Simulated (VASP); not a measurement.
PbO, 2 atoms in the cell. The structure is cubic, space group Pm-3m (No. 221). The conventional cell has a = 3.179 Å, b = 3.179 Å, c = 3.179 Å, α = 90.00°, β = 90.00°, γ = 90.00°. Pb (site symmetry m-3m) has 8 O at 2.75 Å and 6 Pb at 3.18 Å within 3.6 Å. O (site symmetry m-3m) has 8 Pb at 2.75 Å and 6 O at 3.18 Å within 3.6 Å. 

| Quantity | Value |
| --- | --- |
| Program | VASP 6.6.1 |
| Task | single point |
| Functional | PBE-based global hybrid with 100 % exact exchange |
| Potentials or basis | VASP PAW PBE potentials, release 64 (Pb_d, O) |
| Cutoff | 520 eV |
| k mesh | 4 × 4 × 4 |
| Occupations | gaussian, width 0.01 eV |
| Spin | no spin polarisation |
| Dipole correction | no |
| Grid for exact exchange (PRECFOCK) | Normal |
| Share of exact exchange | 1 |
| Further INCAR settings | ALGO = Normal; EDIFF = 1e-06; NBANDS = 17 |

Potentials or basis: VASP PAW PBE potentials, release 64 (Pb_d, O).

Command:

```bash
$ cat potpaw_PBE.64/Pb_d/POTCAR potpaw_PBE.64/O/POTCAR > POTCAR
$ cp INCAR.step1 INCAR
$ mpirun -np 1 vasp_std > vasp.out
$ cp INCAR.step2 INCAR
$ mpirun -np 1 vasp_std > vasp.out
```

Hardware: 1 thread of Intel(R) Xeon(R) 6975P-C (Granite Rapids), on a shared host.

Task: How long does it take, and how much memory?

Result: It took 9.9 min on 1 thread of Intel(R) Xeon(R) 6975P-C (Granite Rapids), on a shared host, peak memory 0.15 GiB. Counts: k points 10.
